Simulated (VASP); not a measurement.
# LaLu2N3 (P6/mmm) in VASP: notebook

Runs on LaLu2N3. Level: PBE. Tasks: single point.

All numbers are computed with VASP 6.6.1; they aren't measurements. Logs are shortened: lines on timing, memory, paths and dates and some standing lists are left out, and cuts for length are marked.

## (1) The cell of the first run

The structure is hexagonal, space group P6/mmm (No. 191). The conventional cell has a = 6.919 Å, b = 6.919 Å, c = 4.023 Å, α = 90.00°, β = 90.00°, γ = 120.00°. Within 2.7 Å of La (site symmetry 6/mmm) lie 2 N at 2.01 Å. Lu (site symmetry -6m2) has 2 N at 2.01 Å within 2.7 Å. Within 2.7 Å of N (site symmetry -6m2) lie 2 Lu at 2.01 Å. N (site symmetry 6/mmm) has 2 La at 2.01 Å within 2.7 Å.

The cell was generated, and may not be a known phase.

## (2) Single point, PBE

Input file INCAR:

```
  PREC = Accurate
  ENCUT = 600
  EDIFF = 1E-6
  ISMEAR = 0
  SIGMA = 0.15
  LREAL = F
  LASPH = T
  NELM = 200
  ALGO = Normal
  ISIF = 2
  LWAVE = F
  LCHARG = T
  GGA = PE
  LELF = T
  LVHAR = T
  NBANDS = 47
  GGA_COMPAT = F
  LMAXMIX = 6
```

Input file KPOINTS:

```
Automatic mesh
0
Gamma
  3 3 2
```

Input file POSCAR:

```
LaLu2N3
1.0
    6.9192197228      0.0000000000      0.0000000000
   -3.4596098614      5.9922200543      0.0000000000
    0.0000000000      0.0000000000      4.0231392399
La Lu N
1 2 3
Direct
    0.0000000000      0.0000000000      0.0000000000
    0.3333333333      0.6666666667      0.0000000000
    0.6666666667      0.3333333333      0.0000000000
    0.3333333333      0.6666666667      0.5000000000
    0.6666666667      0.3333333333      0.5000000000
    0.0000000000      0.0000000000      0.5000000000
```

Potentials or basis: VASP PAW PBE potentials, release 64 (La, Lu, N).

Launch:

```sh
$ cat potpaw_PBE.64/La/POTCAR potpaw_PBE.64/Lu/POTCAR potpaw_PBE.64/N/POTCAR > POTCAR
$ mpirun -np 1 vasp_std > vasp.out
```

OUTCAR:

```text
PREC = Accurate
   ENCUT = 600
   EDIFF = 1E-6
   ISMEAR = 0
   LREAL = F
   LASPH = T
   NELM = 200
   ISIF = 2
   GGA = PE

 ion  position               nearest neighbor table
   1  0.000  0.000  0.000-   6 2.01   6 2.01
   2  0.333  0.667  0.000-   4 2.01   4 2.01
   3  0.667  0.333  0.000-   5 2.01   5 2.01
   4  0.333  0.667  0.500-   2 2.01   2 2.01
   5  0.667  0.333  0.500-   3 2.01   3 2.01
   6  0.000  0.000  0.500-   1 2.01   1 2.01

  LATTYP: Found a hexagonal cell.
 ALAT       =     6.9192197228
 C/A-ratio  =     0.5814440647

  Lattice vectors:

 A1 = (   6.9192197228,   0.0000000000,   0.0000000000)
 A2 = (  -3.4596098614,   5.9922200543,   0.0000000000)
 A3 = (   0.0000000000,   0.0000000000,   4.0231392399)

Analysis of symmetry for initial positions (statically):
=====================================================================
 Subroutine PRICEL returns:
 Original cell was already a primitive cell.

 Routine SETGRP: Setting up the symmetry group for a
 hexagonal supercell.

 Subroutine GETGRP returns: Found 24 space group operations
 (whereof 24 operations were pure point group operations)
 out of a pool of 24 trial point group operations.

The static configuration has the point symmetry D_6h.

Analysis of symmetry for dynamics (positions and initial velocities):
=====================================================================
 Subroutine PRICEL returns:
 Original cell was already a primitive cell.

 Routine SETGRP: Setting up the symmetry group for a
 hexagonal supercell.

 Subroutine GETGRP returns: Found 24 space group operations
 (whereof 24 operations were pure point group operations)
 out of a pool of 24 trial point group operations.

The dynamic configuration has the point symmetry D_6h.

 Subroutine INISYM returns: Found 24 space group operations
 (whereof 24 operations are pure point group operations),
 and found     1 'primitive' translations

----------------------------------------------------------------------------------------

                                     Primitive cell

  volume of cell :     166.8053

  direct lattice vectors                    reciprocal lattice vectors
     6.919219723  0.000000000  0.000000000     0.144524967  0.083441528  0.000000000
    -3.459609861  5.992220054  0.000000000     0.000000000  0.166883057  0.000000000
     0.000000000  0.000000000  4.023139240     0.000000000  0.000000000  0.248562115

  length of vectors
     6.919219723  6.919219723  4.023139240     0.166883057  0.166883057  0.248562115

  position of ions in fractional coordinates (direct lattice)
     0.000000000  0.000000000  0.000000000
     0.333333333  0.666666667  0.000000000
     0.666666667  0.333333333  0.000000000
     0.333333333  0.666666667  0.500000000
     0.666666667  0.333333333  0.500000000
     0.000000000  0.000000000  0.500000000

  ion indices of the primitive-cell ions
   primitive index   ion index
                 1           1
                 2           2
                 3           3
                 4           4
                 5           5
                 6           6

----------------------------------------------------------------------------------------

 KPOINTS: Automatic mesh

Automatic generation of k-mesh.
 Grid dimensions read from file:
 generate k-points for:    3    3    2

 Generating k-lattice:

  Cartesian coordinates                     Fractional coordinates (reciprocal lattice)
     0.048174989  0.027813843  0.000000000     0.333333333  0.000000000  0.000000000
     0.000000000  0.055627686  0.000000000     0.000000000  0.333333333  0.000000000
     0.000000000  0.000000000  0.124281058     0.000000000  0.000000000  0.500000000

  Length of vectors
     0.055627686  0.055627686  0.124281058

  Shift w.r.t. Gamma in fractional coordinates (k-lattice)
     0.000000000  0.000000000  0.000000000

 Subroutine IBZKPT returns following result:
 ===========================================

 Found      6 irreducible k-points:

 Following reciprocal coordinates:
            Coordinates               Weight
  0.000000  0.000000  0.000000      1.000000
  0.333333  0.000000  0.000000      6.000000
  0.333333  0.333333  0.000000      2.000000
  0.000000  0.000000  0.500000      1.000000
  0.333333  0.000000  0.500000      6.000000
  0.333333  0.333333  0.500000      2.000000
   k-points           NKPTS =      6   k-points in BZ     NKDIM =      6   number of bands    NBANDS=     47
   number of dos      NEDOS =    301   number of ions     NIONS =      6
   total plane-waves  NPLWV = 100352
   dimension x,y,z NGX =    56 NGY =   56 NGZ =   32
   dimension x,y,z NGXF=   112 NGYF=  112 NGZF=   64
   ions per type =               1   2   3
   NGX,Y,Z   is equivalent  to a cutoff of  13.45, 13.45, 13.22 a.u.
   NGXF,Y,Z  is equivalent  to a cutoff of  26.91, 26.91, 26.45 a.u.
 SYSTEM =  unknown system
   PREC   = accura    normal or accurate (medium, high low for compatibility)
   ISTART =      0    job   : 0-new  1-cont  2-samecut
   ICHARG =      2    charge: 1-file 2-atom 10-const
   ISPIN  =      1    spin polarized calculation?
   LNONCOLLINEAR =      F non collinear calculations
   LSORBIT =      F    spin-orbit coupling
   LASPH  =      T    aspherical Exc in radial PAW
   ENCUT  =  600.0 eV  44.10 Ry    6.64 a.u.  13.82 13.82  8.04*2*pi/ulx,y,z
   NELM   =    200;   NELMIN=  2; NELMDL= -5     # of ELM steps
   EDIFF  = 0.1E-05   stopping-criterion for ELM
   LREAL  =      F    real-space projection
   EDIFFG = 0.1E-04   stopping-criterion for IOM
   NSW    =      0    number of steps for IOM
   IBRION =     -1    ionic relax: 0-MD 1-quasi-New 2-CG
   NFREE  =      0    steps in history (QN), initial steepest desc. (CG)
   ISIF   =      2    stress and relaxation
   ISYM   =      2    0-nonsym 1-usesym 2-fastsym
   POTIM  = 0.5000    time-step for ionic-motion
   TEBEG  =    0.0;   TEEND  =   0.0 temperature during run
   PSTRESS=    0.0 pullay stress
   NELECT =      76.0000    total number of electrons
   NUPDOWN=      -1.0000    fix difference up-down
   EMIN   =  10.00;   EMAX   =-10.00  energy-range for DOS
   EFERMI =   0.00;   METHOD = LEGACY
   ISMEAR =     0;   SIGMA  =   0.15  broadening in eV -4-tet -1-fermi 0-gaus
   EFERMI_NEDOS =   21; number of points for ismear=-14 and -15
   IALGO  =     38    algorithm
   IMIX   =      4    mixing-type and parameters
     AMIX     =   0.40;   BMIX     =  1.00
     AMIX_MAG =   1.60;   BMIX_MAG =  1.00
  volume/ion in A,a.u.               =      27.80       187.61
  Fermi-wavevector in a.u.,A,eV,Ry     =   1.259726  2.380537 21.591211  1.586909
  Thomas-Fermi vector in A             =   2.393271
   LORBIT       =      0    0 simple, 1 ext, 2 COOP (PROOUT), +10 PAW based schemes
   GGA     = PE    functional components
   LHFCALC =     F    Hartree Fock is set to
   AEXX    =    0.0000 exact exchange contribution
   IVDW    =     0    specifies the selected vdW correction
   LEPSILON=     F    determine dielectric tensor
   LRPA    =     F    only Hartree local field effects (RPA)
 non-spin polarized calculation
 Gauss-broadening in eV      SIGMA  =   0.15
  energy-cutoff  :      600.00
  volume of cell :      166.81
 maximum number of plane-waves:      5596
 NGX is ok and might be reduce to    56

 number of electron      76.0000007 magnetization

 Free energy of the ion-electron system (eV)
  ---------------------------------------------------
  ext. energy  EPLUGINS =         0.00000000
  ---------------------------------------------------
  free energy    TOTEN  =       -35.87784722 eV

  energy without entropy =      -35.79478906  energy(sigma->0) =      -35.83631814

 E-fermi :   1.7645     XC(G=0):  -8.5319

 val. band max:        1.4111246153   @ k =   0.3333   0.3333   0.5000
 cond. band min:       1.7951107231   @ k =   0.0000   0.0000   0.0000
 fundamental gap:      0.3839861078
 Fermi energy:         1.7645343571

 k-point     1 :       0.0000    0.0000    0.0000
  band No.  band energies     occupation
      1     -54.5740      2.00000
      2     -54.5723      2.00000
      3     -30.5802      2.00000
      4     -25.3405      2.00000
      5     -25.3405      2.00000
      6     -25.3043      2.00000
[... 39 lines left out ...]
     46       4.1873      0.00000
     47       4.6546      0.00000

 k-point     2 :       0.3333    0.0000    0.0000
  band No.  band energies     occupation
      1     -54.5736      2.00000
      2     -54.5727      2.00000
      3     -30.5803      2.00000
      4     -25.3425      2.00000
      5     -25.3340      2.00000
      6     -25.3106      2.00000
[... 39 lines left out ...]
     46       4.4244      0.00000
     47       4.6800      0.00000

 k-point     3 :       0.3333    0.3333    0.0000
  band No.  band energies     occupation
      1     -54.5732      2.00000
      2     -54.5732      2.00000
      3     -30.5803      2.00000
      4     -25.3440      2.00000
      5     -25.3225      2.00000
      6     -25.3225      2.00000
[... 39 lines left out ...]
     46       4.6683      0.00000
     47       4.7970      0.00000

 k-point     4 :       0.0000    0.0000    0.5000
  band No.  band energies     occupation
      1     -54.5724      2.00000
      2     -54.5708      2.00000
      3     -30.4996      2.00000
      4     -25.4553      2.00000
      5     -25.4467      2.00000
      6     -25.3306      2.00000
[... 39 lines left out ...]
     46       4.3175      0.00000
     47       4.3732      0.00000

 k-point     5 :       0.3333    0.0000    0.5000
  band No.  band energies     occupation
      1     -54.5721      2.00000
      2     -54.5712      2.00000
      3     -30.4997      2.00000
      4     -25.4534      2.00000
      5     -25.4485      2.00000
      6     -25.3326      2.00000
[... 39 lines left out ...]
     46       4.6946      0.00000
     47       4.7289      0.00000

 k-point     6 :       0.3333    0.3333    0.5000
  band No.  band energies     occupation
      1     -54.5716      2.00000
      2     -54.5716      2.00000
      3     -30.4997      2.00000
      4     -25.4510      2.00000
      5     -25.4510      2.00000
      6     -25.3340      2.00000
[... 39 lines left out ...]
     46       4.6984      0.00000
     47       4.6984      0.00000

------------------------ aborting loop because EDIFF is reached ----------------------------------------

  FORCE on cell =-STRESS in cart. coord.  units (eV):
  Direction    XX          YY          ZZ          XY          YZ          ZX
  --------------------------------------------------------------------------------------
  -------------------------------------------------------------------------------------
  Total        0.7499970      0.7499970      0.8863750      0.0000000     -0.0000000      0.0000000
  in kB        7.2037752      7.2037752      8.5136960      0.0000000     -0.0000000      0.0000000
  external PRESSURE =       7.6404154 kB  Pullay stress =       0.0000000 kB

 VOLUME and BASIS-vectors are now :
 -----------------------------------------------------------------------------
  energy-cutoff  :      600.00
  volume of cell :      166.81
      direct lattice vectors                 reciprocal lattice vectors
     6.919219723  0.000000000  0.000000000     0.144524967  0.083441528  0.000000000
    -3.459609861  5.992220054  0.000000000     0.000000000  0.166883057  0.000000000
     0.000000000  0.000000000  4.023139240     0.000000000  0.000000000  0.248562115

 POSITION                                       TOTAL-FORCE (eV/Angst)
 -----------------------------------------------------------------------------------
      0.00000      0.00000      0.00000         0.000000      0.000000      0.000000
     -0.00000      3.99481      0.00000        -0.000000      0.000000      0.000000
      3.45961      1.99741      0.00000         0.000000     -0.000000      0.000000
     -0.00000      3.99481      2.01157        -0.000000      0.000000     -0.000000
      3.45961      1.99741      2.01157         0.000000     -0.000000      0.000000
      0.00000      0.00000      2.01157         0.000000      0.000000      0.000000
 -----------------------------------------------------------------------------------
    total drift:                                0.000000     -0.000000     -0.000000

  FREE ENERGIE OF THE ION-ELECTRON SYSTEM (eV)
  ---------------------------------------------------
  free  energy   TOTEN  =       -35.8778472215 eV

  energy  without entropy=      -35.7947890593  energy(sigma->0) =      -35.83631814
```

It took 88 s on 1 thread of Intel Xeon 8481C, shared host; peak memory 0.34 GiB.

What came out:

| Item | Value |
| --- | --- |
| Free energy | -35.8778 eV |
| Pressure | 0.8 GPa |
| Band gap on the k mesh | zero (bands 38 and 39 overlap by 1.73 eV) |

Stress tensor (GPa, compression positive):
```
0.72 0.00 0.00
0.00 0.72 0.00
0.00 0.00 0.85
```

Levels at points of the mesh, in eV from the Fermi level:
```tsv
k point	band 35	band 36	band 37	band 38	band 39	band 40	band 41	band 42
(0.00, 0.00, 0.00)	-0.92	-0.92	0.03	0.17	0.41	1.61	1.61	1.69
(0.00, 0.00, 0.50)	-2.80	-2.80	-2.10	-2.10	-1.56	1.23	1.23	1.87
```

Caveat: the k points lie up to 0.78 Å⁻¹ apart, too coarse for converged energies and pressures of a metal; spin-orbit coupling is left out, which moves the levels of the heavy elements.

## (3) Single point, PBE

This run uses another cell than the first one, of 19.77 Å³/atom.

Input file INCAR:

```
  ALGO = Normal
  EDIFF = 1E-6
  ENCUT = 600
  GGA = PE
  GGA_COMPAT = F
  ISIF = 2
  ISMEAR = 0
  LASPH = T
  LCHARG = F
  LMAXMIX = 6
  LREAL = F
  LWAVE = F
  NBANDS = 47
  NELM = 200
  PREC = Accurate
  SIGMA = 0.15
```

Input file KPOINTS:

```
k-points
0
Gamma
  3 3 2
```

Input file POSCAR:

```
LaLu2N3
1.0
    3.6764613244     -0.0000000026      0.0000000000
   -1.8382306600      3.1839089042      0.0000000000
    0.0000000000      0.0000000000     10.1337396064
La Lu N
1 2 3
Direct
    0.0000000000      0.0000000000      0.5000000000
    0.0000000000      0.0000000000      0.8413100933
    0.0000000000      0.0000000000      0.1586899067
    0.5000000000      0.0000000000      0.0000000000
    0.0000000000      0.5000000000      0.0000000000
    0.5000000000      0.5000000000      0.0000000000
```

Potentials or basis: VASP PAW PBE potentials, release 64 (La, Lu, N).

Launch:

```sh
$ cat potpaw_PBE.64/La/POTCAR potpaw_PBE.64/Lu/POTCAR potpaw_PBE.64/N/POTCAR > POTCAR
$ mpirun -np 1 vasp_std > vasp.out
```

Run time: 77 s. Hardware: 1 thread of Intel Xeon 8481C, shared host; peak memory 0.28 GiB.

Results (log left out):

```yaml
Free_energy: -35.2780 eV
Pressure: 0.4 GPa
Largest_force: 0.101 eV/Å
Band_gap_on_the_k_mesh: zero (bands 38 and 39 overlap by 1.06 eV)
```

Forces on the atoms (eV/Å):
```
La   0.000  0.000  0.000
Lu   0.000  0.000 -0.101
Lu   0.000  0.000  0.101
N    0.000  0.000  0.000
N    0.000  0.000  0.000
N    0.000  0.000  0.000
```

Stress tensor (GPa, compression positive):
```
0.24 0.00 0.00
0.00 0.24 0.00
0.00 0.00 0.68
```

Levels at points of the mesh, in eV from the Fermi level:
```
           k point  band 36  band 37  band 38  band 39  band 40  band 41
(0.00, 0.00, 0.00)    -2.77    -1.30    -1.21    -0.87     1.45     1.58
(0.00, 0.00, 0.50)    -2.71    -2.66    -0.76    -0.33     1.37     1.45
```

Caveat: the k points lie up to 0.66 Å⁻¹ apart, too coarse for converged energies and pressures of a metal; spin-orbit coupling is left out, which moves the levels of the heavy elements.

## (4) Single point, PBE

This run uses another cell than the first one, of 15.70 Å³/atom.

Input file INCAR:

```
SYSTEM = LaLu2N3
  PREC = Accurate
  ENCUT = 600
  EDIFF = 1E-6
  ISMEAR = 0
  SIGMA = 0.15
  LREAL = .FALSE.
  LASPH = .TRUE.
  NELM = 200
  ALGO = Normal
  ISIF = 2
  LWAVE = .FALSE.
  LCHARG = .TRUE.
  GGA = PE
  LELF = .TRUE.
  LVHAR = .TRUE.
  NBANDS = 47
  GGA_COMPAT = .FALSE.
  LMAXMIX = 6
```

Input file KPOINTS:

```
Automatic mesh
0
G
  3 3 4
  0 0 0
```

Input file POSCAR:

```
LaLu2N3
1.0
    5.9347650042      0.0000000029      0.0000000000
   -2.9673825046      5.1396572577      0.0000000000
    0.0000000000      0.0000000000      3.0877545427
La Lu N
1 2 3
Direct
    0.0000000000      0.0000000000      0.0000000000
    0.6666666667      0.3333333333      0.0000000000
    0.3333333333      0.6666666667      0.0000000000
    0.5000000000      0.0000000000      0.5000000000
    0.0000000000      0.5000000000      0.5000000000
    0.5000000000      0.5000000000      0.5000000000
```

Launch:

```sh
$ cat potpaw_PBE.64/La/POTCAR potpaw_PBE.64/Lu/POTCAR potpaw_PBE.64/N/POTCAR > POTCAR
$ mpirun -np 1 vasp_std > vasp.out
```

It took 64 s on 1 thread of Intel Xeon 8481C, shared host; peak memory 0.28 GiB.

It converged, with:

```
Free energy            : -43.7074 eV
Pressure               : 0.4 GPa
Band gap on the k mesh : zero (bands 38 and 39 overlap by 0.24 eV)
```

Stress tensor (GPa, compression positive):
```
0.28 0.00 0.00
0.00 0.28 0.00
0.00 0.00 0.56
```

Levels at points of the mesh, in eV from the Fermi level:
| k point | band 36 | band 37 | band 38 | band 39 | band 40 | band 41 |
| --- | --- | --- | --- | --- | --- | --- |
| (0.00, 0.00, 0.00) | -0.39 | 0.04 | 0.04 | 0.07 | 0.20 | 0.88 |
| (0.00, 0.00, 0.50) | -0.90 | -0.90 | 0.27 | 0.92 | 1.16 | 1.16 |

Caveat: the k points lie up to 0.51 Å⁻¹ apart; semilocal functionals underestimate gaps, and a narrow one can read as zero; spin-orbit coupling is left out, which moves the levels of the heavy elements.

## (5) Summary

| cell | k mesh | gap on the mesh (eV) | pressure (GPa) |
| --- | --- | --- | --- |
| a = 6.919, b = 6.919, c = 4.023 Å, angles 90.0, 90.0, 120.0°, 6 atoms, atomic positions A | 3 × 3 × 2 | none | 0.8 |
| a = 3.676, b = 3.676, c = 10.134 Å, angles 90.0, 90.0, 120.0°, 6 atoms, atomic positions B | 3 × 3 × 2 | none | 0.4 |
| a = 5.935, b = 5.935, c = 3.088 Å, angles 90.0, 90.0, 120.0°, 6 atoms, atomic positions C | 3 × 3 × 4 | none | 0.4 |

Alike in all rows: task single point; level PBE; potentials or basis VASP PAW PBE potentials, release 64 (La, Lu, N); no spin polarisation; cutoff (eV) 600; smearing gaussian 0.15 eV.

Caveats: all runs use coarse meshes; spin-orbit coupling is left out, which moves the levels of the heavy elements; semilocal functionals underestimate gaps, and a narrow one can read as zero (at least some runs).

Total energies depend on the potentials used, so only differences within one code and one set of settings carry meaning.

The gap in the log of VASP goes by the Fermi energy; the results here count the filled bands.